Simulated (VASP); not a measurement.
Set up this calculation in VASP 6.6.1, as the native input.

```
Task                   : single point
Functional             : PBE
Potentials or basis    : VASP PAW PBE potentials, release 64 (Gd, O)
Cutoff                 : 600 eV
k mesh                 : 7 × 7 × 6
Occupations            : gaussian, width 0.05 eV
Spin                   : collinear spin, ferromagnetic start
Starting moments       : [7.0, 0.0] μB
Hubbard terms          : Gd f U = 4.0 eV
Dipole correction      : no
Further INCAR settings : ALGO = Normal; EDIFF = 1e-06; NBANDS = 23
```

The structure of GdO lies in POSCAR:

```
GdO
1.0
    3.1132995800      0.0000000000      0.0000000000
   -1.5566497900      2.6961965200      0.0000000000
    0.0000000000      0.0000000000      3.0384261400
Gd O
1 1
Direct
    0.0000000000      0.0000000000      0.0000000000
    0.6666666667      0.3333333333      0.5000000000
```

One way to write it, as run:

INCAR

```
SYSTEM = GdO
ALGO = Normal
EDIFF = 1E-6
ENCUT = 600
GGA = PE
GGA_COMPAT = .FALSE.
ISIF = 2
ISMEAR = 0
ISPIN = 2
LASPH = .TRUE.
LCHARG = .FALSE.
LDAU = .TRUE.
LDAUJ = 0 0
LDAUL = 3 -1
LDAUPRINT = 1
LDAUTYPE = 2
LDAUU = 4 0
LMAXMIX = 6
LORBIT = 11
LREAL = .FALSE.
LWAVE = .FALSE.
MAGMOM = 7 0
NBANDS = 23
NELM = 200
PREC = Accurate
SIGMA = 0.05
```

KPOINTS

```
k-points
0
G
  7 7 6
  0 0 0
```

Potentials or basis: VASP PAW PBE potentials, release 64 (Gd, O).

Launch:

```console
$ cat potpaw_PBE.64/Gd/POTCAR potpaw_PBE.64/O/POTCAR > POTCAR
$ mpirun -np 1 vasp_std > vasp.out
```

Results of the run:

| Item | Value |
| --- | --- |
| Pressure | 34.5 GPa |
| Net moment | 7.53 μB per cell |
| Site moments | Gd +7.07; O -0.03 μB |
| Valence electrons inside the program's atomic spheres | Gd 15.47; O 5.06 |

Caveat: the cell stands under pressure; a cell with one magnetic atom can't hold antiferromagnetic order, which such compounds often take.

Wall time 51 s on 1 thread of Intel(R) Xeon(R) Processor (Emerald Rapids) (shared host), peak memory 0.19 GiB.
